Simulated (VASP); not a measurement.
RaSbPt:

```
Ra Pt Sb
1.0
     4.59674    0.00000    0.00000
    -2.29837    3.98089    0.00000
     0.00000    0.00000    5.25199
Ra Pt Sb
1 1 1
Direct
  0.00000 0.00000 0.00000
  0.33333 0.66667 0.50000
  0.66667 0.33333 0.50000
```

```yaml
Program: VASP 6.6.1
Task: relaxation of shape and atoms at fixed volume
Functional: PBE
Potentials_or_basis: VASP PAW PBE potentials, release 64 (Ra_sv, Pt, Sb)
Cutoff: 600 eV
k_mesh: 8 × 8 × 6
Occupations: gaussian, width 0.05 eV
Spin: no spin polarisation
```

At the start: pressure -0.0 GPa; volume 32.04 Å³/atom.

Task: How do energy, volume and symmetry change on relaxing?

Result: Over 4 steps the energy falls by 2.3 meV/atom; space group P-6m2 (No. 187, to 0.1 Å) before and after.

The path:
```csv
step,energy change (eV),largest force (eV/Å),pressure (GPa),volume (Å³)
1,0.0000,0.0000,-0.04,96.11
2,-0.0060,0.0000,-0.29,96.11
3,-0.0068,0.0000,-0.39,96.11
4,-0.0069,0.0000,-0.39,96.11
```

Final structure:
```cif
data_structure
_symmetry_space_group_name_H-M 'P 1'
_symmetry_Int_Tables_number 1
_cell_length_a 4.6319
_cell_length_b 4.6319
_cell_length_c 5.1726
_cell_angle_alpha 90.000
_cell_angle_beta 90.000
_cell_angle_gamma 120.000
_cell_volume 96.11
loop_
_atom_site_label
_atom_site_type_symbol
_atom_site_fract_x
_atom_site_fract_y
_atom_site_fract_z
_atom_site_occupancy
Ra1 Ra 0.00000 0.00000 0.00000 1
Pt1 Pt 0.33333 0.66667 0.50000 1
Sb1 Sb 0.66667 0.33333 0.50000 1
```

The PBE cell relaxation behind this (3 atoms in its input) took 3.1 min of wall time on one MPI rank of Intel Xeon Platinum 8375C (Ice Lake). The command was `mpirun -np 1 vasp_std > vasp.out`. The host was shared, so the time is rough.
